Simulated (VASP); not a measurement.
AlN, 4 atoms in the cell. The structure is hexagonal, space group P6_3mc (No. 186). The conventional cell has a = 3.202 Å, b = 3.202 Å, c = 5.157 Å, α = 90.00°, β = 90.00°, γ = 120.00°. Within 2.6 Å of Al (site symmetry 3m) lie 4 N at 1.95 to 1.96 Å. N (site symmetry 3m) has 4 Al at 1.95 to 1.96 Å within 2.6 Å. 

```yaml
Program: VASP 6.6.1
Task: single point
Functional: r2SCAN
Potentials_or_basis: VASP PAW PBE potentials, release 64 (Al, N)
Cutoff: 520 eV
k_mesh: 12 × 12 × 6
Occupations: gaussian, width 0.02 eV
Spin: no spin polarisation
Dipole_correction: no
Further_INCAR_settings: ALGO = Normal; EDIFF = 1e-06; NBANDS = 16
```

Potentials or basis: VASP PAW PBE potentials, release 64 (Al, N).

Launch:

```bash
$ cat potpaw_PBE.64/Al/POTCAR potpaw_PBE.64/N/POTCAR > POTCAR
$ cp INCAR.step1 INCAR
$ mpirun -np 1 vasp_std > vasp.out
$ cp INCAR.step2 INCAR
$ mpirun -np 1 vasp_std > vasp.out
```

Hardware: 1 thread of Intel Xeon 8481C (shared host).

Question: Estimate the wall time of this run.

Answer: Wall time 68 s on 1 thread of Intel Xeon 8481C (shared host), peak memory 0.19 GiB. Counts: k points 76.
